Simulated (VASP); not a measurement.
Wanted: the native input for a VASP 6.6.1 run.

* Task: single point
* Functional: r2SCAN
* Potentials or basis: VASP PAW PBE potentials, release 64 (Si)
* Cutoff: 550 eV
* k mesh: 8 × 4 × 4
* Occupations: gaussian, width 0.05 eV
* Spin: no spin polarisation
* Dipole correction: no
* Further INCAR settings: ALGO = Normal; EDIFF = 1e-06; NBANDS = 26

Crystal: Si.

```
Si
1.0
    -3.83191    0.00000    0.00000
     0.00000    0.00000   -6.34182
     0.00000   -6.63706    0.00000
Si
8
Direct
  0.45433 0.93691 0.16667
  0.04567 0.93691 0.66667
  0.95433 0.43691 0.33333
  0.54567 0.43691 0.83333
  0.54567 0.56309 0.16667
  0.95433 0.56309 0.66667
  0.04567 0.06309 0.33333
  0.45433 0.06309 0.83333
```

This cell differs from its parent crystal: atoms displaced along a vibrational mode.

One way to write it, as run:

POSCAR

```
Si
1.0
   -3.8319083593      0.0000000000      0.0000000000
    0.0000000000      0.0000000000     -6.3418199252
    0.0000000000     -6.6370599682      0.0000000000
Si
8
Direct
    0.4543308494      0.9369091215      0.1666666667
    1.0456691506      0.9369091215      0.6666666667
   -0.0456691506      0.4369091215      0.3333333333
    0.5456691506      0.4369091215      0.8333333333
    0.5456691506      0.5630908785      0.1666666667
    0.9543308494      0.5630908785      0.6666666667
    0.0456691506      0.0630908785      0.3333333333
    0.4543308494      0.0630908785      0.8333333333
```

INCAR.step1

```
SYSTEM = Si
  ALGO = Normal
  EDIFF = 1E-5
  ENCUT = 550
  GGA = PE
  GGA_COMPAT = .FALSE.
  ISMEAR = 0
  LASPH = .TRUE.
  LCHARG = .FALSE.
  LREAL = .FALSE.
  LWAVE = .TRUE.
  NBANDS = 26
  NELM = 120
  PREC = Accurate
  SIGMA = 0.05
```

INCAR.step2

```
SYSTEM = Si
  ALGO = Normal
  EDIFF = 1E-6
  ENCUT = 550
  GGA_COMPAT = .FALSE.
  ISIF = 2
  ISMEAR = 0
  ISTART = 1
  LASPH = .TRUE.
  LCHARG = .TRUE.
  LELF = .TRUE.
  LMIXTAU = .TRUE.
  LREAL = .FALSE.
  LVHAR = .TRUE.
  LWAVE = .FALSE.
  METAGGA = R2SCAN
  NBANDS = 26
  NELM = 120
  PREC = Accurate
  SIGMA = 0.05
```

KPOINTS

```
k-points
0
G
  8 4 4
  0 0 0
```

Potentials or basis: VASP PAW PBE potentials, release 64 (Si).

Command:

```bash
$ cat potpaw_PBE.64/Si/POTCAR > POTCAR
$ cp INCAR.step1 INCAR
$ mpirun -np 1 vasp_std > vasp.out
$ cp INCAR.step2 INCAR
$ mpirun -np 1 vasp_std > vasp.out
```

It gave:

The pressure is 5.3 GPa. The largest force is 4.899 eV/Å and the band gap on the k mesh is 0.02 eV (least direct gap 0.05 eV).

Caveat: the cell differs from its parent crystal (atoms displaced along a vibrational mode); the stress differs along the axes, from 1 to 9 GPa; the PAW data sets were made with another functional, which shifts forces and pressure a little.

Wall time 13 min on 1 thread of Oxide Virtual Turin-like Processor (shared host), peak memory 0.34 GiB.
